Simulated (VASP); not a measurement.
A run of VASP 6.6.1 is set up as follows.

File INCAR:

```
SYSTEM = Si16HC15
ALGO = Normal
EDIFF = 1E-6
ENCUT = 520
GGA = PE
GGA_COMPAT = .FALSE.
ISIF = 2
ISMEAR = 0
LASPH = .TRUE.
LCHARG = .FALSE.
LREAL = Auto
LWAVE = .FALSE.
NBANDS = 84
NELECT = 124.0
NELM = 120
PREC = Accurate
SIGMA = 0.01
```

File KPOINTS:

```
Automatic mesh
0
Gamma
  1 1 1
  0.25 0.25 0.25
```

The input POSCAR:

```
Si16HC15
1.0
   -4.3797049987      4.3797049987     -4.3797049987
    4.3797049987      4.3797049987      4.3797049987
    4.3797049987     -4.3797049987     -4.3797049987
Si C H
16 15 1
Direct
   -0.0102225631     -0.0044656262      0.7408765414
    0.0000646409      0.2498119654      0.4936835879
   -0.0087732071      0.4999020567      0.2452163612
   -0.0026249683      0.7562805470      0.0012943022
    0.2439845056     -0.0003342364      0.4922981342
    0.2395397018      0.2498029218      0.2249979132
    0.2439313778      0.5040158916     -0.0048529838
    0.2498664787      0.7561679595      0.7484615671
    0.5083420624     -0.0125258119      0.2595557186
    0.4738612041      0.2498470521     -0.0093280142
    0.4941862452      0.5000148878      0.7423579892
    0.4909076904      0.7433103242      0.4947634403
    0.7410405880     -0.0004484254     -0.0048603085
    0.7422763051      0.2497286209      0.7510600670
    0.7705171719      0.5120369077      0.5216294933
    0.7434349139      0.7432575999      0.2419498120
   -0.0133790103     -0.0030165457     -0.0113699433
   -0.0070920302      0.2498449683      0.7441168804
    0.0033297507      0.5032008783      0.4995085738
   -0.0056104173      0.7497505104      0.2455791417
    0.2375204039     -0.0029050982      0.7378731118
    0.2521727636      0.2498159212      0.4864798150
    0.2394414897      0.5025323857      0.2414591324
    0.2504192231      0.7635577815      0.0016013630
    0.4949542135     -0.0036277569      0.5011283110
    0.4902314731      0.5025404866     -0.0095165664
    0.4943838374      0.7497532239      0.7455777954
    0.7499632145     -0.0036989483      0.2461136187
    0.7352950651      0.2498313068      0.0032686694
    0.7483415553      0.5031953807      0.7545156012
    0.7366231200      0.7360462410      0.4877753950
    0.6171550660      0.2495937750      0.3685000815
```

Potentials or basis: VASP PAW PBE potentials, release 64 (Si, C, H).

Run with:

```console
$ cat potpaw_PBE.64/Si/POTCAR potpaw_PBE.64/C/POTCAR potpaw_PBE.64/H/POTCAR > POTCAR
$ mpirun -np 1 vasp_std > vasp.out
```

(1) Estimate the largest force.

Results:

(1) 0.033 eV/Å.

Caveat: the k points lie up to 1.01 Å⁻¹ apart, too coarse for converged energies, forces and pressures; the cell carries a net charge on a neutralising background, which shifts energy and pressure.

The PBE single point behind this (32 atoms in its input) took 2.5 min (wall time) on one MPI rank of Intel Xeon (Emerald Rapids). The host was shared with other jobs.
